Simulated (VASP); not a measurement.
# TiGa3Se2 (P2_1/m) in VASP: single point with PBE

Aim: the single point of TiGa3Se2 with PBE.

Program: VASP 6.6.1. These are calculated values, not measurements. Logs are shortened: lines on timing, memory, paths and dates and some standing lists are left out, and cuts for length are marked.

### Step 1. The cell of the first run

It takes space group P2_1/m (No. 11, monoclinic). Conventional cell: a = 6.195 Å, b = 3.652 Å, c = 11.676 Å, α = 90.00°, β = 103.56°, γ = 90.00°. Ti (site symmetry m) has 6 Se at 2.57 to 2.60 Å within 3.4 Å. Ga (site symmetry m) has 6 Ga at 2.66 to 3.28 Å and 1 Se at 2.70 Å within 3.5 Å. Within 3.5 Å of Ga (site symmetry m) lie 6 Ga at 2.66 to 3.32 Å and 1 Se at 2.67 Å. Ga (site symmetry m) has 8 Ga at 2.67 to 3.32 Å within 3.5 Å. Se (site symmetry m) has 3 Ti at 2.58 Å and 1 Ga at 2.70 Å within 3.4 Å. Within 3.4 Å of Se (site symmetry m) lie 3 Ti at 2.57 to 2.60 Å and 1 Ga at 2.67 Å.

### Step 2. Single point, PBE

Contents of INCAR:

```
ALGO = Normal
EDIFF = 1E-6
ENCUT = 500
GGA = PE
GGA_COMPAT = False
ISIF = 2
ISMEAR = 0
LASPH = True
LCHARG = True
LELF = True
LREAL = False
LVHAR = True
LWAVE = False
NBANDS = 75
NELM = 120
PREC = Accurate
SIGMA = 0.2
```

Contents of KPOINTS:

```
k-points
0
Gamma
  6 4 2
```

Contents of POSCAR:

```
TiGa3Se2
1.0
    0.0000000000     -3.6516341315      0.0000000000
   -6.1947813091      0.0000000000      0.0137174708
    2.7133617679      0.0000000000    -11.3565515116
Ti Ga Se
2 6 4
Direct
    0.2500000000      0.2437068402      0.4966966971
    0.7500000000      0.7562931598      0.5033033029
    0.2500000000      0.1905305070      0.8673278234
    0.7500000000      0.5015234061      0.8629348455
    0.7500000000      0.8094694930      0.1326721766
    0.2500000000      0.4984765939      0.1370651545
    0.2500000000      0.8191170557      0.9457794499
    0.7500000000      0.1808829443      0.0542205501
    0.7500000000      0.0212094441      0.3629587355
    0.2500000000      0.5297980516      0.3687054964
    0.2500000000      0.9787905559      0.6370412645
    0.7500000000      0.4702019484      0.6312945036
```

Potentials or basis: VASP PAW PBE potentials, release 64 (Ti_sv, Ga_d, Se).

Command:

```sh
$ cat potpaw_PBE.64/Ti_sv/POTCAR potpaw_PBE.64/Ga_d/POTCAR potpaw_PBE.64/Se/POTCAR > POTCAR
$ mpirun -np 1 vasp_std > vasp.out
```

OUTCAR:

```text
EDIFF = 1E-6
   ENCUT = 500
   GGA = PE
   ISIF = 2
   ISMEAR = 0
   LASPH = True
   LREAL = False
   NELM = 120
   PREC = Accurate

 ion  position               nearest neighbor table
   1  0.250  0.244  0.497-  10 2.57  11 2.58   9 2.58   9 2.58  12 2.60  12 2.60
   2  0.750  0.756  0.503-  12 2.57   9 2.58  11 2.58  11 2.58  10 2.60  10 2.60
   3  0.250  0.191  0.867-   4 2.66   4 2.66   7 2.67  11 2.70   8 2.86   8 2.86
   4  0.750  0.502  0.863-   3 2.66   3 2.66  12 2.67   7 2.69   7 2.69
   5  0.750  0.809  0.133-   6 2.66   6 2.66   8 2.67   9 2.70   7 2.86   7 2.86
   6  0.250  0.498  0.137-   5 2.66   5 2.66  10 2.67   8 2.69   8 2.69
   7  0.250  0.819  0.946-   3 2.67   4 2.69   4 2.69   5 2.86   5 2.86
   8  0.750  0.181  0.054-   5 2.67   6 2.69   6 2.69   3 2.86   3 2.86
   9  0.750  0.021  0.363-   2 2.58   1 2.58   1 2.58   5 2.70
  10  0.250  0.530  0.369-   1 2.57   2 2.60   2 2.60   6 2.67
  11  0.250  0.979  0.637-   1 2.58   2 2.58   2 2.58   3 2.70
  12  0.750  0.470  0.631-   2 2.57   1 2.60   1 2.60   4 2.67

  LATTYP: Found a simple monoclinic cell.
 ALAT       =     6.1947964968
 B/A-ratio  =     0.5894679726
 C/A-ratio  =     1.8848396027
 COS(beta)  =    -0.2345371834

  Lattice vectors:

 A1 = (  -6.1947813091,   0.0000000000,   0.0137174708)
 A2 = (   0.0000000000,   3.6516341315,   0.0000000000)
 A3 = (   2.7133617679,   0.0000000000, -11.3565515116)

Analysis of symmetry for initial positions (statically):
=====================================================================
 Subroutine PRICEL returns:
 Original cell was already a primitive cell.

 Routine SETGRP: Setting up the symmetry group for a
 simple monoclinic supercell.

 Subroutine GETGRP returns: Found  4 space group operations
 (whereof  2 operations were pure point group operations)
 out of a pool of  4 trial point group operations.

The static configuration has the point symmetry S_2 .
 The point group associated with its full space group is C_2h.

Analysis of symmetry for dynamics (positions and initial velocities):
=====================================================================
 Subroutine PRICEL returns:
 Original cell was already a primitive cell.

 Routine SETGRP: Setting up the symmetry group for a
 simple monoclinic supercell.

 Subroutine GETGRP returns: Found  4 space group operations
 (whereof  2 operations were pure point group operations)
 out of a pool of  4 trial point group operations.

The dynamic configuration has the point symmetry S_2 .
 The point group associated with its full space group is C_2h.

 Subroutine INISYM returns: Found  4 space group operations
 (whereof  2 operations are pure point group operations),
 and found     1 'primitive' translations

----------------------------------------------------------------------------------------

                                     Primitive cell

  volume of cell :     256.7615

  direct lattice vectors                    reciprocal lattice vectors
     0.000000000 -3.651634131  0.000000000     0.000000000 -0.273849998  0.000000000
    -6.194781309  0.000000000  0.013717471    -0.161511649  0.000000000 -0.038589138
     2.713361768  0.000000000-11.356551512    -0.000195088  0.000000000 -0.088101511

  length of vectors
     3.651634131  6.194796497 11.676197768     0.273849998  0.166057624  0.088101727

  position of ions in fractional coordinates (direct lattice)
     0.250000000  0.243706840  0.496696697
     0.750000000  0.756293160  0.503303303
     0.250000000  0.190530507  0.867327823
     0.750000000  0.501523406  0.862934845
     0.750000000  0.809469493  0.132672177
     0.250000000  0.498476594  0.137065155
     0.250000000  0.819117056  0.945779450
     0.750000000  0.180882944  0.054220550
     0.750000000  0.021209444  0.362958736
     0.250000000  0.529798052  0.368705496
     0.250000000  0.978790556  0.637041264
     0.750000000  0.470201948  0.631294504

  ion indices of the primitive-cell ions
   primitive index   ion index
                 1           1
                 2           2
                 3           3
                 4           4
                 5           5
                 6           6
                 7           7
                 8           8
                 9           9
                10          10
                11          11
                12          12

----------------------------------------------------------------------------------------

 KPOINTS: k-points

Automatic generation of k-mesh.
 Grid dimensions read from file:
 generate k-points for:    6    4    2

 Generating k-lattice:

  Cartesian coordinates                     Fractional coordinates (reciprocal lattice)
     0.000000000 -0.045641666  0.000000000     0.166666667  0.000000000  0.000000000
    -0.040377912  0.000000000 -0.009647285     0.000000000  0.250000000  0.000000000
    -0.000097544  0.000000000 -0.044050755     0.000000000  0.000000000  0.500000000

  Length of vectors
     0.045641666  0.041514406  0.044050863

  Shift w.r.t. Gamma in fractional coordinates (k-lattice)
     0.000000000  0.000000000  0.000000000

 Subroutine IBZKPT returns following result:
 ===========================================

 Found     24 irreducible k-points:

 Following reciprocal coordinates:
            Coordinates               Weight
  0.000000  0.000000  0.000000      1.000000
  0.166667  0.000000  0.000000      2.000000
  0.333333  0.000000  0.000000      2.000000
  0.500000  0.000000  0.000000      1.000000
  0.000000  0.250000  0.000000      2.000000
  0.166667  0.250000  0.000000      4.000000
[... 16 lines left out ...]
  0.333333  0.500000  0.500000      2.000000
  0.500000  0.500000  0.500000      1.000000
   k-points           NKPTS =     24   k-points in BZ     NKDIM =     24   number of bands    NBANDS=     75
   number of dos      NEDOS =    301   number of ions     NIONS =     12
   total plane-waves  NPLWV = 120960
   dimension x,y,z NGX =    28 NGY =   48 NGZ =   90
   dimension x,y,z NGXF=    56 NGYF=   96 NGZF=  180
   ions per type =               2   6   4
   NGX,Y,Z   is equivalent  to a cutoff of  12.75, 12.88, 12.81 a.u.
   NGXF,Y,Z  is equivalent  to a cutoff of  25.49, 25.76, 25.63 a.u.
 SYSTEM =  unknown system
   PREC   = accura    normal or accurate (medium, high low for compatibility)
   ISTART =      0    job   : 0-new  1-cont  2-samecut
   ICHARG =      2    charge: 1-file 2-atom 10-const
   ISPIN  =      1    spin polarized calculation?
   LNONCOLLINEAR =      F non collinear calculations
   LSORBIT =      F    spin-orbit coupling
   LASPH  =      T    aspherical Exc in radial PAW
   ENCUT  =  500.0 eV  36.75 Ry    6.06 a.u.   6.66 11.29 21.29*2*pi/ulx,y,z
   NELM   =    120;   NELMIN=  2; NELMDL= -5     # of ELM steps
   EDIFF  = 0.1E-05   stopping-criterion for ELM
   LREAL  =      F    real-space projection
   EDIFFG = 0.1E-04   stopping-criterion for IOM
   NSW    =      0    number of steps for IOM
   IBRION =     -1    ionic relax: 0-MD 1-quasi-New 2-CG
   NFREE  =      0    steps in history (QN), initial steepest desc. (CG)
   ISIF   =      2    stress and relaxation
   ISYM   =      2    0-nonsym 1-usesym 2-fastsym
   POTIM  = 0.5000    time-step for ionic-motion
   TEBEG  =    0.0;   TEEND  =   0.0 temperature during run
   PSTRESS=    0.0 pullay stress
   NELECT =     126.0000    total number of electrons
   NUPDOWN=      -1.0000    fix difference up-down
   EMIN   =  10.00;   EMAX   =-10.00  energy-range for DOS
   EFERMI =   0.00;   METHOD = LEGACY
   ISMEAR =     0;   SIGMA  =   0.20  broadening in eV -4-tet -1-fermi 0-gaus
   EFERMI_NEDOS =   21; number of points for ismear=-14 and -15
   IALGO  =     38    algorithm
   IMIX   =      4    mixing-type and parameters
     AMIX     =   0.40;   BMIX     =  1.00
     AMIX_MAG =   1.60;   BMIX_MAG =  1.00
  volume/ion in A,a.u.               =      21.40       144.39
  Fermi-wavevector in a.u.,A,eV,Ry     =   1.291284  2.440173 22.686544  1.667414
  Thomas-Fermi vector in A             =   2.423063
   LORBIT       =      0    0 simple, 1 ext, 2 COOP (PROOUT), +10 PAW based schemes
   GGA     = PE    functional components
   LHFCALC =     F    Hartree Fock is set to
   AEXX    =    0.0000 exact exchange contribution
   IVDW    =     0    specifies the selected vdW correction
   LEPSILON=     F    determine dielectric tensor
   LRPA    =     F    only Hartree local field effects (RPA)
 non-spin polarized calculation
 Gauss-broadening in eV      SIGMA  =   0.20
  energy-cutoff  :      500.00
  volume of cell :      256.76
 maximum number of plane-waves:      6570
 NGX is ok and might be reduce to    28
   NGX = 13   NGY = 23   NGZ = 43

 number of electron     125.9999967 magnetization

 Free energy of the ion-electron system (eV)
  ---------------------------------------------------
  ext. energy  EPLUGINS =         0.00000000
  ---------------------------------------------------
  free energy    TOTEN  =       -53.55473986 eV

  energy without entropy =      -53.43472631  energy(sigma->0) =      -53.49473309

 E-fermi :   4.9995     XC(G=0): -10.1248

 val. band max:        4.9947932698   @ k =   0.1667   0.0000   0.0000
 cond. band min:       5.0411008451   @ k =   0.3333   0.5000   0.5000
 fundamental gap:      0.0463075753
 Fermi energy:         4.9995487688

 k-point     1 :       0.0000    0.0000    0.0000
  band No.  band energies     occupation
      1     -52.7666      2.00000
      2     -52.7605      2.00000
      3     -29.1100      2.00000
      4     -29.0493      2.00000
      5     -29.0360      2.00000
      6     -29.0312      2.00000
[... 67 lines left out ...]
     74       7.8152      0.00000
     75       8.4341      0.00000

 k-point     2 :       0.1667    0.0000    0.0000
  band No.  band energies     occupation
      1     -52.7656      2.00000
      2     -52.7603      2.00000
      3     -29.1038      2.00000
      4     -29.0594      2.00000
      5     -29.0436      2.00000
      6     -29.0396      2.00000
[... 67 lines left out ...]
     74       7.3089      0.00000
     75       7.5761      0.00000

 k-point     3 :       0.3333    0.0000    0.0000
  band No.  band energies     occupation
      1     -52.7632      2.00000
      2     -52.7602      2.00000
      3     -29.0882      2.00000
      4     -29.0786      2.00000
      5     -29.0688      2.00000
      6     -29.0504      2.00000
[... 1627 lines left out ...]
     74       7.3254      0.00000
     75       7.6938      0.00000

 k-point    24 :       0.5000    0.5000    0.5000
  band No.  band energies     occupation
      1     -52.7611      2.00000
      2     -52.7611      2.00000
      3     -29.1032      2.00000
      4     -29.1032      2.00000
      5     -29.0497      2.00000
      6     -29.0497      2.00000
[... 67 lines left out ...]
     74       7.6835      0.00000
     75       7.7163      0.00000

------------------------ aborting loop because EDIFF is reached ----------------------------------------

  FORCE on cell =-STRESS in cart. coord.  units (eV):
  Direction    XX          YY          ZZ          XY          YZ          ZX
  --------------------------------------------------------------------------------------
  -------------------------------------------------------------------------------------
  Total        2.0448687     -1.7380138     -0.5683435      0.0000000      0.0000000      0.1020304
  in kB       12.7598665    -10.8451090     -3.5464315      0.0000000      0.0000000      0.6366641
  external PRESSURE =      -0.5438913 kB  Pullay stress =       0.0000000 kB

 VOLUME and BASIS-vectors are now :
 -----------------------------------------------------------------------------
  energy-cutoff  :      500.00
  volume of cell :      256.76
      direct lattice vectors                 reciprocal lattice vectors
     0.000000000 -3.651634131  0.000000000     0.000000000 -0.273849998  0.000000000
    -6.194781309  0.000000000  0.013717471    -0.161511649  0.000000000 -0.038589138
     2.713361768  0.000000000-11.356551512    -0.000195088  0.000000000 -0.088101511

 POSITION                                       TOTAL-FORCE (eV/Angst)
 -----------------------------------------------------------------------------------
     -0.16199     -0.91291     -5.63742         0.031722      0.000000      0.003424
     -3.31943     -2.73873     -5.70542        -0.031722      0.000000     -0.003424
      1.17308     -0.91291     -9.84724         0.157148     -0.000000      0.034396
     -0.76537     -2.73873     -9.79308        -0.085143      0.000000      0.034491
     -4.65450     -2.73873     -1.49559        -0.157148      0.000000     -0.034396
     -2.71605     -0.91291     -1.54975         0.085143      0.000000     -0.034491
     -2.50801     -0.91291    -10.72956        -0.071374     -0.000000     -0.076434
     -0.97341     -2.73873     -0.61328         0.071374      0.000000      0.076434
      0.85345     -2.73873     -4.12167        -0.006621      0.000000      0.043081
     -2.28155     -0.91291     -4.17996        -0.004647      0.000000      0.006583
     -4.33487     -0.91291     -7.22117         0.006621     -0.000000     -0.043081
     -1.19987     -2.73873     -7.16288         0.004647      0.000000     -0.006583
 -----------------------------------------------------------------------------------
    total drift:                               -0.000000     -0.000000      0.000000

  FREE ENERGIE OF THE ION-ELECTRON SYSTEM (eV)
  ---------------------------------------------------
  free  energy   TOTEN  =       -53.5547398641 eV

  energy  without entropy=      -53.4347263077  energy(sigma->0) =      -53.49473309
```

Run time: 6.6 min. Hardware: 1 thread of Oxide Virtual Turin-like, shared host; peak memory 0.5 GiB.

What came out:

```yaml
Free_energy: -53.5547 eV
Pressure: -0.1 GPa
Largest_force: 0.161 eV/Å
Band_gap_on_the_k_mesh: zero (bands 63 and 64 overlap by 1.51 eV)
```

Forces on the atoms (eV/Å):
```
Ti   0.032  0.000  0.003
Ti  -0.032  0.000 -0.003
Ga   0.157  0.000  0.034
Ga  -0.085  0.000  0.034
Ga  -0.157  0.000 -0.034
Ga   0.085  0.000 -0.034
Ga  -0.071  0.000 -0.076
Ga   0.071  0.000  0.076
Se  -0.007  0.000  0.043
Se  -0.005  0.000  0.007
Se   0.007  0.000 -0.043
Se   0.005  0.000 -0.007
```

The gap in the log of VASP goes by the Fermi energy; the results here count the filled bands.